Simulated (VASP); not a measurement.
## AlNi: single point with PBEsol

AlNi:

```
Al Ni
1.0
     2.02133   -2.32455    0.00000
     2.02133    2.32455    0.00000
     0.00000    0.00000    2.86941
Al Ni
1 1
Cartesian
  0.0000 0.0000 0.0000
  2.0213 0.0000 1.4347
```

This cell differs from its parent crystal: strain +0.1500 x Voigt [0, 1, 0, 0, 0, 0].

| Quantity | Value |
| --- | --- |
| Program | VASP 6.6.1 |
| Task | single point |
| Functional | PBEsol |
| Potentials or basis | VASP PAW PBE potentials, release 64 (Al, Ni) |
| Cutoff | 520 eV |
| k mesh | 20 × 20 × 20 |
| Occupations | gaussian, width 0.15 eV |
| Spin | no spin polarisation |

The pressure is -15.2 GPa. The band gap on the k mesh is zero (an odd number of electrons rules out a gap without spin polarisation).

Stress tensor (GPa, compression positive):
```
 -5.92   0.00   0.00
  0.00 -26.86   0.00
  0.00   0.00 -12.76
```

Levels at points of the mesh, in eV from the Fermi level:
| k point | band 5 | band 6 | band 7 | band 8 | band 9 | band 10 |
| --- | --- | --- | --- | --- | --- | --- |
| (0.00, 0.00, 0.00) | -1.44 | -1.14 | 3.96 | 5.01 | 6.54 | 7.67 |
| (0.50, 0.00, 0.00) | -1.77 | -1.20 | -0.72 | 6.78 | 8.30 | 9.78 |
| (0.50, 0.50, 0.00) | -1.71 | -1.53 | -1.01 | 0.46 | 2.35 | 11.73 |
| (0.00, 0.00, 0.50) | -1.80 | -1.39 | -0.33 | 8.39 | 8.57 | 9.61 |
| (0.50, 0.00, 0.50) | -1.90 | -1.82 | -0.87 | 1.51 | 2.17 | 9.66 |
| (0.50, 0.50, 0.50) | -0.81 | 1.11 | 1.40 | 2.96 | 3.16 | 3.59 |

Run time: 120 s on 1 thread of Intel(R) Xeon(R) 6975P-C (Granite Rapids), on a shared host, peak memory 0.55 GiB.

Caveat: the cell differs from its parent crystal (strain +0.1500 x Voigt [0, 1, 0, 0, 0, 0]); the stress differs along the axes, from -27 to -6 GPa; the PAW data sets were made with another functional, which shifts forces and pressure a little. Spin polarisation is off, so any magnetic state and its effect on volume and gap are missing.
